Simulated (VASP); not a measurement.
# TlBr (Fm-3m) in VASP: single point with PBEsol

Aim: the single point of TlBr with PBEsol.

Everything below comes from runs of VASP 6.6.1. Logs are shortened: lines on timing, memory, paths and dates and some standing lists are left out, and cuts for length are marked.

## 1. The cell of the first run

The structure is cubic, space group Fm-3m (No. 225). The conventional cell has a = 6.684 Å, b = 6.684 Å, c = 6.684 Å, α = 90.00°, β = 90.00°, γ = 90.00°. Within 4.4 Å of Tl (site symmetry m-3m) lie 6 Br at 3.34 Å. Br (site symmetry m-3m) has 6 Tl at 3.34 Å within 4.4 Å.

## 2. Single point, PBEsol

Contents of INCAR:

```
ALGO = Fast
EDIFF = 1E-7
ENCUT = 520
GGA = PS
ISIF = 2
ISMEAR = 0
ISYM = 0
LASPH = True
LCHARG = False
LREAL = Auto
LWAVE = False
NBANDS = 94
NELM = 100
PREC = Accurate
SIGMA = 0.1
```

Contents of KPOINTS:

```
Automatic mesh
0
Gamma
  2 2 2
  0.5 0.5 0.5
```

Contents of POSCAR:

```
TlBr
1.0
   -6.6840835270     -6.6840835270      0.0000000000
   -6.6840835270      0.0000000000     -6.6840835270
    0.0000000000     -6.6840835270     -6.6840835270
Tl Br
8 8
Direct
    0.5000000000      0.5000000000      0.5000000000
    0.0000000000      0.5000000000      0.5000000000
    0.5000000000      0.0000000000      0.5000000000
    0.0000000000      0.0000000000      0.5000000000
    0.5000000000      0.5000000000      0.0000000000
    0.0000000000      0.5000000000      0.0000000000
    0.5000000000      0.0000000000      0.0000000000
    0.0000000000      0.0000000000      0.0000000000
    0.2500000000      0.2500000000      0.2500000000
    0.7500000000      0.2500000000      0.2500000000
    0.2500000000      0.7500000000      0.2500000000
    0.7500000000      0.7500000000      0.2500000000
    0.2500000000      0.2500000000      0.7500000000
    0.7500000000      0.2500000000      0.7500000000
    0.2500000000      0.7500000000      0.7500000000
    0.7500000000      0.7500000000      0.7500000000
```

Potentials or basis: VASP PAW PBE potentials, release 64 (Tl_d, Br).

Command:

```console
$ cat potpaw_PBE.64/Tl_d/POTCAR potpaw_PBE.64/Br/POTCAR > POTCAR
$ mpirun -np 1 vasp_std > vasp.out
```

OUTCAR:

```text
EDIFF = 1E-7
   ENCUT = 520
   GGA = PS
   ISIF = 2
   ISMEAR = 0
   ISYM = 0
   LASPH = True
   LREAL = Auto
   NELM = 100
   PREC = Accurate

 ion  position               nearest neighbor table
   1  0.500  0.500  0.500-  10 3.34  11 3.34  12 3.34  13 3.34  14 3.34  15 3.34
   2  0.000  0.500  0.500-   9 3.34  11 3.34  12 3.34  13 3.34  14 3.34  16 3.34
   3  0.500  0.000  0.500-   9 3.34  10 3.34  12 3.34  13 3.34  15 3.34  16 3.34
   4  0.000  0.000  0.500-   9 3.34  10 3.34  11 3.34  14 3.34  15 3.34  16 3.34
   5  0.500  0.500  0.000-   9 3.34  10 3.34  11 3.34  14 3.34  15 3.34  16 3.34
   6  0.000  0.500  0.000-   9 3.34  10 3.34  12 3.34  13 3.34  15 3.34  16 3.34
[... 8 lines left out ...]
  15  0.250  0.750  0.750-   1 3.34   3 3.34   4 3.34   5 3.34   6 3.34   8 3.34
  16  0.750  0.750  0.750-   2 3.34   3 3.34   4 3.34   5 3.34   6 3.34   7 3.34

IMPORTANT INFORMATION: All symmetrisations will be switched off!
NOSYMM: (Re-)initialisation of all symmetry stuff for point group C_1.

----------------------------------------------------------------------------------------

                                     Primitive cell

  volume of cell :     597.2492

  direct lattice vectors                    reciprocal lattice vectors
    -6.684083527 -6.684083527  0.000000000    -0.074804571 -0.074804571  0.074804571
    -6.684083527  0.000000000 -6.684083527    -0.074804571  0.074804571 -0.074804571
     0.000000000 -6.684083527 -6.684083527     0.074804571 -0.074804571 -0.074804571

  length of vectors
     9.452721576  9.452721576  9.452721576     0.129565317  0.129565317  0.129565317

  position of ions in fractional coordinates (direct lattice)
     0.500000000  0.500000000  0.500000000
     0.000000000  0.500000000  0.500000000
     0.500000000  0.000000000  0.500000000
     0.000000000  0.000000000  0.500000000
     0.500000000  0.500000000  0.000000000
     0.000000000  0.500000000  0.000000000
[... 8 lines left out ...]
     0.250000000  0.750000000  0.750000000
     0.750000000  0.750000000  0.750000000

  ion indices of the primitive-cell ions
   primitive index   ion index
                 1           1
                 2           2
                 3           3
                 4           4
                 5           5
                 6           6
[... 8 lines left out ...]
                15          15
                16          16

----------------------------------------------------------------------------------------

 KPOINTS: Automatic mesh

Automatic generation of k-mesh.
 Grid dimensions read from file:
 generate k-points for:    2    2    2

 Generating k-lattice:

  Cartesian coordinates                     Fractional coordinates (reciprocal lattice)
    -0.037402285 -0.037402285  0.037402285     0.500000000  0.000000000  0.000000000
    -0.037402285  0.037402285 -0.037402285     0.000000000  0.500000000  0.000000000
     0.037402285 -0.037402285 -0.037402285     0.000000000  0.000000000  0.500000000

  Length of vectors
     0.064782659  0.064782659  0.064782659

  Shift w.r.t. Gamma in fractional coordinates (k-lattice)
     0.500000000  0.500000000  0.500000000

 Subroutine IBZKPT returns following result:
 ===========================================

 Found     16 irreducible k-points:

 Following reciprocal coordinates:
            Coordinates               Weight
  0.250000  0.250000  0.250000      2.000000
  0.250000  0.000000  0.000000      2.000000
  0.000000  0.000000 -0.250000      2.000000
  0.000000  0.250000  0.000000      2.000000
 -0.250000  0.250000  0.250000      2.000000
  0.250000 -0.250000  0.250000      2.000000
[... 8 lines left out ...]
  0.000000  0.250000  0.500000      2.000000
  0.500000  0.250000  0.000000      2.000000
   k-points           NKPTS =     16   k-points in BZ     NKDIM =     16   number of bands    NBANDS=     94
   number of dos      NEDOS =    301   number of ions     NIONS =     16
   total plane-waves  NPLWV = 343000
   dimension x,y,z NGX =    70 NGY =   70 NGZ =   70
   dimension x,y,z NGXF=   140 NGYF=  140 NGZF=  140
   ions per type =               8   8
   NGX,Y,Z   is equivalent  to a cutoff of  12.31, 12.31, 12.31 a.u.
   NGXF,Y,Z  is equivalent  to a cutoff of  24.62, 24.62, 24.62 a.u.
 SYSTEM =  unknown system
   PREC   = accura    normal or accurate (medium, high low for compatibility)
   ISTART =      0    job   : 0-new  1-cont  2-samecut
   ICHARG =      2    charge: 1-file 2-atom 10-const
   ISPIN  =      1    spin polarized calculation?
   LNONCOLLINEAR =      F non collinear calculations
   LSORBIT =      F    spin-orbit coupling
   LASPH  =      T    aspherical Exc in radial PAW
   ENCUT  =  520.0 eV  38.22 Ry    6.18 a.u.  17.58 17.58 17.58*2*pi/ulx,y,z
   NELM   =    100;   NELMIN=  2; NELMDL= -5     # of ELM steps
   EDIFF  = 0.1E-06   stopping-criterion for ELM
   LREAL  =      T    real-space projection
   EDIFFG = 0.1E-05   stopping-criterion for IOM
   NSW    =      0    number of steps for IOM
   IBRION =     -1    ionic relax: 0-MD 1-quasi-New 2-CG
   NFREE  =      0    steps in history (QN), initial steepest desc. (CG)
   ISIF   =      2    stress and relaxation
   ISYM   =      0    0-nonsym 1-usesym 2-fastsym
   POTIM  = 0.5000    time-step for ionic-motion
   TEBEG  =    0.0;   TEEND  =   0.0 temperature during run
   PSTRESS=    0.0 pullay stress
   NELECT =     160.0000    total number of electrons
   NUPDOWN=      -1.0000    fix difference up-down
   EMIN   =  10.00;   EMAX   =-10.00  energy-range for DOS
   EFERMI =   0.00;   METHOD = LEGACY
   ISMEAR =     0;   SIGMA  =   0.10  broadening in eV -4-tet -1-fermi 0-gaus
   EFERMI_NEDOS =   21; number of points for ismear=-14 and -15
   IALGO  =     68    algorithm
   IMIX   =      4    mixing-type and parameters
     AMIX     =   0.40;   BMIX     =  1.00
     AMIX_MAG =   1.60;   BMIX_MAG =  1.00
  volume/ion in A,a.u.               =      37.33       251.90
  Fermi-wavevector in a.u.,A,eV,Ry     =   1.055349  1.994321 15.153658  1.113762
  Thomas-Fermi vector in A             =   2.190544
   LORBIT       =      0    0 simple, 1 ext, 2 COOP (PROOUT), +10 PAW based schemes
   GGA     = PS    functional components
   LHFCALC =     F    Hartree Fock is set to
   AEXX    =    0.0000 exact exchange contribution
   IVDW    =     0    specifies the selected vdW correction
   LEPSILON=     F    determine dielectric tensor
   LRPA    =     F    only Hartree local field effects (RPA)
 non-spin polarized calculation
 RMM-DIIS sequential band-by-band and
 Gauss-broadening in eV      SIGMA  =   0.10
  energy-cutoff  :      520.00
  volume of cell :      597.25
 maximum number of plane-waves:     16124
   NGX = 35   NGY = 35   NGZ = 35

 number of electron     159.9999964 magnetization

 Free energy of the ion-electron system (eV)
  ---------------------------------------------------
  ext. energy  EPLUGINS =         0.00000000
  ---------------------------------------------------
  free energy    TOTEN  =       -48.20616372 eV

  energy without entropy =      -48.20616372  energy(sigma->0) =      -48.20616372

 E-fermi :   1.3956     XC(G=0):  -8.2454

 val. band max:        0.9047664323   @ k =   0.0000   0.0000  -0.2500
 cond. band min:       3.7055651944   @ k =   0.2500   0.2500   0.2500
 fundamental gap:      2.8007987621
 Fermi energy:         1.3956374781

 k-point     1 :       0.2500    0.2500    0.2500
  band No.  band energies     occupation
      1     -12.5771      2.00000
      2     -12.4679      2.00000
      3     -12.4618      2.00000
      4     -12.4618      2.00000
      5     -12.4618      2.00000
      6     -12.4476      2.00000
[... 84 lines left out ...]
     91       5.5274      0.00000
     92       5.6405      0.00000

 k-point     2 :       0.2500    0.0000    0.0000
  band No.  band energies     occupation
      1     -12.5771      2.00000
      2     -12.4679      2.00000
      3     -12.4618      2.00000
      4     -12.4618      2.00000
      5     -12.4618      2.00000
      6     -12.4476      2.00000
[... 1319 lines left out ...]
     91       5.7150      0.00000
     92       5.7321      0.00000

 k-point    16 :       0.5000    0.2500    0.0000
  band No.  band energies     occupation
      1     -12.5314      2.00000
      2     -12.4949      2.00000
      3     -12.4832      2.00000
      4     -12.4605      2.00000
      5     -12.4605      2.00000
      6     -12.4491      2.00000
[... 84 lines left out ...]
     91       5.7067      0.00000
     92       5.7304      0.00000
 [bands above 92 left out]

------------------------ aborting loop because EDIFF is reached ----------------------------------------

  FORCE on cell =-STRESS in cart. coord.  units (eV):
  Direction    XX          YY          ZZ          XY          YZ          ZX
  --------------------------------------------------------------------------------------
  -------------------------------------------------------------------------------------
  Total       -4.0025107     -4.0024610     -4.0024443      0.0000483      0.0000783      0.0000384
  in kB      -10.7371121    -10.7369786    -10.7369338      0.0001296      0.0002100      0.0001030
  external PRESSURE =     -10.7370082 kB  Pullay stress =       0.0000000 kB

 VOLUME and BASIS-vectors are now :
 -----------------------------------------------------------------------------
  energy-cutoff  :      520.00
  volume of cell :      597.25
      direct lattice vectors                 reciprocal lattice vectors
    -6.684083527 -6.684083527  0.000000000    -0.074804571 -0.074804571  0.074804571
    -6.684083527  0.000000000 -6.684083527    -0.074804571  0.074804571 -0.074804571
     0.000000000 -6.684083527 -6.684083527     0.074804571 -0.074804571 -0.074804571

 POSITION                                       TOTAL-FORCE (eV/Angst)
 -----------------------------------------------------------------------------------
     -6.68408     -6.68408     -6.68408         0.000001      0.000002     -0.000002
     -3.34204     -3.34204     -6.68408         0.000001     -0.000001      0.000002
     -3.34204     -6.68408     -3.34204        -0.000004      0.000001     -0.000002
      0.00000     -3.34204     -3.34204        -0.000002      0.000001      0.000001
     -6.68408     -3.34204     -3.34204        -0.000002     -0.000000      0.000001
     -3.34204      0.00000     -3.34204        -0.000000     -0.000001     -0.000001
[... 8 lines left out ...]
     -6.68408     -6.68408    -10.02613        -0.000000      0.000001     -0.000002
    -10.02613    -10.02613    -10.02613        -0.000002      0.000001     -0.000000
 -----------------------------------------------------------------------------------
    total drift:                                0.000000     -0.000004      0.000005

  FREE ENERGIE OF THE ION-ELECTRON SYSTEM (eV)
  ---------------------------------------------------
  free  energy   TOTEN  =       -48.2061637189 eV

  energy  without entropy=      -48.2061637189  energy(sigma->0) =      -48.20616372
```

Wall time 19 min (1 thread of AMD EPYC 9R45 (Zen 5), shared host); peak memory 1 GiB.

What came out:

```yaml
Free_energy: -48.2062 eV
Pressure: -1.1 GPa
Band_gap_on_the_k_mesh: 2.80 eV
```

Levels at points of the mesh, in eV from the valence-band top:
| k point | band 78 | band 79 | band 80 | band 81 | band 82 | band 83 |
| --- | --- | --- | --- | --- | --- | --- |
| (0.25, 0.25, 0.25) | -0.08 | -0.08 | 0.00 | 2.80 | 2.80 | 2.80 |

Caveat: the PAW data sets were made with another functional, which shifts forces and pressure a little; spin-orbit coupling is left out, which moves the levels of the heavy elements; a shifted mesh leaves out Γ, where band edges can lie. A k mesh can miss the band edges.
